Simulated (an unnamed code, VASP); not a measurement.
Al3GaN4: VASP beside the unnamed code

```
Al Ga N
1.0
     5.03808    0.00000    0.00009
     0.00000    3.12495    0.00000
    -0.00313    0.00000    5.24808
Al Ga N
3 1 4
Direct
  0.49925 0.50000 0.16823
  0.99945 0.50000 0.83417
  0.99985 0.00000 0.33054
  0.49761 0.00000 0.66735
  0.11160 0.00000 0.66944
  0.12422 0.50000 0.17019
  0.62685 0.50000 0.83746
  0.62475 0.00000 0.32261
```

Change from the starting cell: strain along c alone, the other axes held, atoms relaxed: -3.0 %.

Alike in both runs: functional r2SCAN; k mesh 6 × 8 × 4; occupations gaussian, width 0.02 eV; no spin polarisation.

The unnamed code relaxed the structure, and its values are those at the end. VASP's run is a single point on that final structure, the one shown.

|  | VASP | unnamed code |
| --- | --- | --- |
| version | VASP 6.6.1 | unnamed code |
| potentials or method | VASP PAW PBE potentials, release 64 (Al, Ga_d, N) | scalar-relativistic, plane waves, PAW |
| plane-wave cutoff (eV) | 520 | 500 |
| valence electrons in the cell | 42 | 42 |

VASP gave:

| Quantity | Value |
| --- | --- |
| gap on the k mesh at the Fermi level (eV) | 4.33 |
| least direct gap on the mesh (eV) | 4.33 |
| pressure (GPa) | 6.8 |
| rms of the force components (eV/Å) | 0.029 |

**Question.** Which values does the unnamed code return?

**Answer.** gap on the k mesh at the Fermi level (eV): 4.31; least direct gap on the mesh (eV): 4.31; pressure (GPa): 6.8; rms of the force components (eV/Å): 0.000.

VASP's potentials were made for PBE, not for r2SCAN. The unnamed code's warnings: stress scf threshold loose.

How long it took:

- unnamed code: 37 s of wall time on 2 threads of an Intel Xeon 6975P-C (Granite Rapids), started by `dft run input.yaml --threads 2 --pin off --max-ram 5120MiB --backend cpu --events-out ev --progress --plain --runs-dir out`.

Each run was timed once on a shared host, so it is rough. The unnamed code's time covers its whole relaxation, of 5 steps. The unnamed code was a development build.
